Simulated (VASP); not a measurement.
Set up this calculation in VASP 6.6.1, as the native input.

- Task: single point
- Functional: PBE
- Potentials or basis: VASP PAW PBE potentials, release 64 (Pd, Au)
- Cutoff: 400 eV
- k mesh: 11 × 11 × 1
- Occupations: fermi-dirac, width 0.05 eV
- Spin: no spin polarisation
- Dipole correction: yes
- Further INCAR settings: ALGO = Normal; EDIFF = 1e-06; NBANDS = 40; NELMDL = -8

The structure of PdAu lies in POSCAR:

```
PdAu
1.0
    2.8524526758      0.0000000000      0.0000000000
   -1.4262263379      2.4702964803      0.0000000000
    0.0000000000      0.0000000000     26.5296600175
Pd Au
3 3
Direct
    0.3333333333      0.6666666667      0.2827024543
    0.0000000000      0.0000000000      0.4565404909
    0.6666666667      0.3333333333      0.6303785274
    0.6666666667      0.3333333333      0.3696214726
    0.3333333333      0.6666666667      0.5434595091
    0.0000000000      0.0000000000      0.7172975457
```

One way to write it, as run:

INCAR

```
PREC = Accurate
ENCUT = 400
EDIFF = 1E-6
ISMEAR = -1
SIGMA = 0.05
LREAL = F
LASPH = T
NELM = 120
ALGO = Normal
ISIF = 2
LWAVE = F
LCHARG = F
LDIPOL = T
IDIPOL = 3
DIPOL = 0.5 0.5 0.500
GGA = PE
NBANDS = 40
GGA_COMPAT = F
NELMDL = -8
```

KPOINTS

```
regular mesh
0
Gamma
  11 11 1
```

Potentials or basis: VASP PAW PBE potentials, release 64 (Pd, Au).

Command:

```bash
$ cat potpaw_PBE.64/Pd/POTCAR potpaw_PBE.64/Au/POTCAR > POTCAR
$ mpirun -np 1 vasp_std > vasp.out
```

Results of the run:

```
Largest force          : 0.220 eV/Å
Band gap on the k mesh : zero (an odd number of electrons rules out a gap without spin polarisation)
```

Caveat: spin-orbit coupling is left out, which moves the levels of the heavy elements.

It took 4.5 min on 1 thread of Intel Xeon 8481C, with other jobs on the host, peak memory 0.29 GiB.
